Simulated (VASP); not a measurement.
# Si (Fd-3m) in VASP: elastic constants with r2SCAN

Aim: the elastic constants of Si with r2SCAN.

All numbers are computed with VASP 6.6.1; they aren't measurements. Logs are shortened: lines on timing, memory, paths and dates and some standing lists are left out, and cuts for length are marked.

## Step 1: The cell of the first run

The structure is cubic, space group Fd-3m (No. 227). Conventional cell: a = 5.230 Å, b = 5.230 Å, c = 5.230 Å, α = 90.00°, β = 90.00°, γ = 90.00°. Within 3.0 Å of Si (site symmetry -43m) lie 4 Si at 2.26 Å.

## Step 2: Elastic constants, r2SCAN

Input file INCAR:

```
PREC = Accurate ; ENCUT = 600
EDIFF = 1E-8 ; ISMEAR = 0
SIGMA = 0.01 ; LREAL = F
LASPH = T ; NELM = 60
ALGO = Normal ; ISIF = 3
LWAVE = F ; LCHARG = F
METAGGA = R2SCAN ; LMIXTAU = T
IBRION = 6 ; NFREE = 2
POTIM = 0.015 ; NSW = 1
```

Input file KPOINTS:

```
Automatic mesh
0
Gamma
  8 8 8
```

Input file POSCAR:

```
Si
1.0
    0.0000000000      2.6149742659      2.6149742659
    2.6149742659      0.0000000000      2.6149742659
    2.6149742659      2.6149742659      0.0000000000
Si
2
Direct
    0.2500000000      0.2500000000      0.2500000000
    0.0000000000      0.0000000000      0.0000000000
```

Potentials or basis: VASP PAW PBE potentials, release 64 (Si).

Launch:

```bash
> cat potpaw_PBE.64/Si/POTCAR > POTCAR
> mpirun -np 1 vasp_std > vasp.out
```

OUTCAR:

```text
PREC = Accurate
   ENCUT = 600
   EDIFF = 1E-8
   ISMEAR = 0
   LREAL = F
   LASPH = T
   NELM = 60
   ISIF = 3
   METAGGA = R2SCAN
   IBRION = 6
   NFREE = 2
   POTIM = 0.015
   NSW = 1

 ion  position               nearest neighbor table
   1  0.250  0.250  0.250-   2 2.26   2 2.26   2 2.26   2 2.26
   2  0.000  0.000  0.000-   1 2.26   1 2.26   1 2.26   1 2.26

  LATTYP: Found a face centered cubic cell.
 ALAT       =     5.2299485318

  Lattice vectors:

 A1 = (   0.0000000000,   2.6149742659,   2.6149742659)
 A2 = (   2.6149742659,   0.0000000000,   2.6149742659)
 A3 = (   2.6149742659,   2.6149742659,   0.0000000000)

Analysis of symmetry for initial positions (statically):
=====================================================================
 Subroutine PRICEL returns:
 Original cell was already a primitive cell.

 Routine SETGRP: Setting up the symmetry group for a
 face centered cubic supercell.

 Subroutine GETGRP returns: Found 48 space group operations
 (whereof 24 operations were pure point group operations)
 out of a pool of 48 trial point group operations.

The static configuration has the point symmetry T_d .
 The point group associated with its full space group is O_h .

Analysis of symmetry for dynamics (positions and initial velocities):
=====================================================================
 Subroutine PRICEL returns:
 Original cell was already a primitive cell.

 Routine SETGRP: Setting up the symmetry group for a
 face centered cubic supercell.

 Subroutine GETGRP returns: Found 48 space group operations
 (whereof 24 operations were pure point group operations)
 out of a pool of 48 trial point group operations.

The dynamic configuration has the point symmetry T_d .
 The point group associated with its full space group is O_h .

 Subroutine INISYM returns: Found 48 space group operations
 (whereof 24 operations are pure point group operations),
 and found     1 'primitive' translations

----------------------------------------------------------------------------------------

                                     Primitive cell

  volume of cell :      35.7629

  direct lattice vectors                    reciprocal lattice vectors
     0.000000000  2.614974266  2.614974266    -0.191206471  0.191206471  0.191206471
     2.614974266  0.000000000  2.614974266     0.191206471 -0.191206471  0.191206471
     2.614974266  2.614974266  0.000000000     0.191206471  0.191206471 -0.191206471

  length of vectors
     3.698132072  3.698132072  3.698132072     0.331179322  0.331179322  0.331179322

  position of ions in fractional coordinates (direct lattice)
     0.250000000  0.250000000  0.250000000
     0.000000000  0.000000000  0.000000000

  ion indices of the primitive-cell ions
   primitive index   ion index
                 1           1
                 2           2

----------------------------------------------------------------------------------------

 KPOINTS: Automatic mesh

Automatic generation of k-mesh.
 Grid dimensions read from file:
 generate k-points for:    8    8    8

 Generating k-lattice:

  Cartesian coordinates                     Fractional coordinates (reciprocal lattice)
[... 109 lines left out ...]

  energy without entropy =      -17.36092163  energy(sigma->0) =      -17.36092163

------------------------ aborting loop because EDIFF is reached ----------------------------------------

  FORCE on cell =-STRESS in cart. coord.  units (eV):
  Direction    XX          YY          ZZ          XY          YZ          ZX
  --------------------------------------------------------------------------------------
  -------------------------------------------------------------------------------------
  Total        3.2850861      3.2850861      3.2850861      0.0000000     -0.0000000      0.0000000
  in kB      147.1719649    147.1719649    147.1719649      0.0000000     -0.0000000      0.0000000
  external PRESSURE =     147.1719649 kB  Pullay stress =       0.0000000 kB
[... 89 lines left out ...]
  FREE ENERGIE OF THE ION-ELECTRON SYSTEM (eV)
  ---------------------------------------------------
  free  energy   TOTEN  =       -17.3060293764 eV

  energy  without entropy=      -17.3060293764  energy(sigma->0) =      -17.30602938

[... ionic steps 4 to 12 ...]

--------------------------------------- Ionic step       13  -------------------------------------------

 number of electron       8.0000000 magnetization

------------------------ aborting loop because EDIFF is reached ----------------------------------------
[... 67 lines left out ...]
--------------------------------------- Ionic step       15  -------------------------------------------

 number of electron       8.0000000 magnetization

 Free energy of the ion-electron system (eV)
  ---------------------------------------------------
  ext. energy  EPLUGINS =         0.00000000
  ---------------------------------------------------
  free energy    TOTEN  =       -17.35895094 eV

  energy without entropy =      -17.35895094  energy(sigma->0) =      -17.35895094

 E-fermi :   7.0843     XC(G=0): -10.3125

 val. band max:        7.0328275975   @ k =   0.0000   0.0000   0.0000
 cond. band min:       7.5683683013   @ k =   0.0000   0.3750   0.3750
 fundamental gap:      0.5355407037
 Fermi energy:         7.0843419312

 k-point     1 :       0.0000    0.0000    0.0000
  band No.  band energies     occupation
      1      -6.4214      2.00000
      2       6.8720      2.00000
      3       6.9530      2.00000
      4       7.0328      2.00000
      5       9.7085      0.00000
      6       9.7524      0.00000
      7       9.7980      0.00000
      8      12.3899      0.00000
[... 243 lines left out ...]
 k-point    24 :      -0.3750    0.2500    0.1250
  band No.  band energies     occupation
      1      -3.0180      2.00000
      2      -0.6357      2.00000
      3       3.0244      2.00000
      4       4.4390      2.00000
      5      10.2984      0.00000
      6      10.5670      0.00000
      7      13.6043      0.00000
      8      14.9169      0.00000

 [... further k-points ...]

------------------------ aborting loop because EDIFF is reached ----------------------------------------

  FORCE on cell =-STRESS in cart. coord.  units (eV):
  Direction    XX          YY          ZZ          XY          YZ          ZX
  --------------------------------------------------------------------------------------
  -------------------------------------------------------------------------------------
  Total        3.2838504      3.2895484      3.2895484      0.0000000      0.2314263      0.0000000
  in kB      147.1166027    147.3718732    147.3718732      0.0000000     10.3679066      0.0000000
  external PRESSURE =     147.2867831 kB  Pullay stress =       0.0000000 kB
[... 17 lines left out ...]
  FREE ENERGIE OF THE ION-ELECTRON SYSTEM (eV)
  ---------------------------------------------------
  free  energy   TOTEN  =       -17.3589509417 eV

  energy  without entropy=      -17.3589509417  energy(sigma->0) =      -17.35895094

 INTERNAL STRAIN TENSORS FROM STRAINED CELLS
 ============================================

 INTERNAL STRAIN TENSOR FOR ION    1 for displacements in x,y,z  (eV/Angst):
          X           Y           Z          XY          YZ          ZX
  --------------------------------------------------------------------------------
  x     0.00000     0.00000    -0.00000     0.00000   -15.43198    -0.00000
  y     0.00000     0.00000    -0.00000     0.00000    -0.00000   -15.42855
  z     0.00000     0.00000     0.00000   -15.43177     0.00000     0.00000

 INTERNAL STRAIN TENSORS FROM DISPLACED ATOMS
 ============================================

 INTERNAL STRAIN TENSOR FOR ION    1 for displacements in x,y,z  (eV/Angst):
          X           Y           Z          XY          YZ          ZX
  --------------------------------------------------------------------------------
  x    -0.00000    -0.00000    -0.00000     0.00000   -15.42772     0.00000
  y    -0.00000    -0.00000    -0.00000     0.00000     0.00000   -15.42772
  z    -0.00000    -0.00000    -0.00000   -15.42772     0.00000     0.00000

 INTERNAL STRAIN TENSOR FOR ION    2 for displacements in x,y,z  (eV/Angst):
          X           Y           Z          XY          YZ          ZX
  --------------------------------------------------------------------------------
  x     0.00000     0.00000     0.00000     0.00000    15.42772     0.00000
  y     0.00000     0.00000     0.00000     0.00000     0.00000    15.42772
  z     0.00000     0.00000     0.00000    15.42772     0.00000     0.00000

 Eigenvectors and eigenvalues of the dynamical matrix
 ----------------------------------------------------

   1 f  =   17.462705 THz   109.721412 2PiTHz  582.493143 cm-1    72.219913 meV
             X         Y         Z           dx          dy          dz
      1.307487  1.307487  1.307487     0.000000   -0.707107    0.000000
      0.000000  0.000000  0.000000     0.000000    0.707107    0.000000
[... 21 lines left out ...]
   6 f  =    0.000000 THz     0.000000 2PiTHz    0.000000 cm-1     0.000000 meV
             X         Y         Z           dx          dy          dz
      1.307487  1.307487  1.307487     0.000000    0.000000    0.707107
      0.000000  0.000000  0.000000     0.000000    0.000000    0.707107

--------------------------------------------------------------------------------------------------------

 ELASTIC MODULI CONTR FROM IONIC RELAXATION (kBar)
 Direction    XX          YY          ZZ          XY          YZ          ZX
 --------------------------------------------------------------------------------
 XX          -0.0000     -0.0000     -0.0000     -0.0000     -0.0000     -0.0000
 YY          -0.0000     -0.0000     -0.0000     -0.0000     -0.0000     -0.0000
 ZZ          -0.0000     -0.0000     -0.0000     -0.0000     -0.0000     -0.0000
 XY          -0.0000     -0.0000     -0.0000   -608.5771      0.0000      0.0000
 YZ          -0.0000     -0.0000     -0.0000      0.0000   -608.5771      0.0000
 ZX          -0.0000     -0.0000     -0.0000      0.0000      0.0000   -608.5771
 --------------------------------------------------------------------------------

 TOTAL ELASTIC MODULI (kBar)
 Direction    XX          YY          ZZ          XY          YZ          ZX
 --------------------------------------------------------------------------------
 XX        2097.7213   1047.9462   1047.9462     -0.0000      0.0000      0.0000
 YY        1047.9462   2097.7213   1047.9462      0.0000     -0.0000     -0.0000
 ZZ        1047.9462   1047.9462   2097.7213     -0.0000      0.0000     -0.0000
 XY          -0.0000      0.0000     -0.0000    882.1128      0.0000      0.0000
 YZ           0.0000     -0.0000      0.0000      0.0000    882.1128      0.0000
 ZX           0.0000     -0.0000     -0.0000      0.0000      0.0000    882.1128
 --------------------------------------------------------------------------------
```

It took 16 min on 1 thread of Intel Xeon 6975P-C (Granite Rapids), shared host; peak memory 0.23 GiB.

What came out:

| Quantity | Value |
| --- | --- |
| Elastic constants C11, C12, C44 | 224, 120, 88 GPa |
| Voigt bulk modulus | 155 GPa |
| Highest phonon frequency at Γ | 582 cm⁻¹ |

Phonon frequencies in cm⁻¹ (negative: imaginary):
| q point | frequencies |
| --- | --- |
| (0.000, 0.000, 0.000) | 0 0 0 582 582 582 |

Elastic tensor in Voigt notation (GPa, in the Cartesian axes of the cell as first typed):
```
224 120 120   0   0   0
120 224 120   0   0   0
120 120 224   0   0   0
  0   0   0  88   0   0
  0   0   0   0  88   0
  0   0   0   0   0  88
```

Clamped-ion elastic tensor (GPa):
```
224 120 120   0   0   0
120 224 120   0   0   0
120 120 224   0   0   0
  0   0   0 149   0   0
  0   0   0   0 149   0
  0   0   0   0   0 149
```

Pressure term: the cell is under a pressure of 14.7 GPa, the mean of the first three numbers on the first "in kB" line of OUTCAR. With IBRION = 6, VASP's tables follow a convention in which the nine constants of the upper-left block (C11, C12, …, C33) lack the cell's pressure, while stability, moduli and sound speeds follow from the slopes of stress against strain, which include it. So 14.7 GPa was added to those nine, and the others, such as C44, are unchanged. That makes C11 224 GPa in place of 210, and the Voigt bulk modulus 155 GPa in place of 140. The table in the OUTCAR excerpt is as VASP printed it.

Caveat: the cell is under stress, which shifts elastic constants; the PAW data sets were made with another functional, which shifts forces and pressure a little.
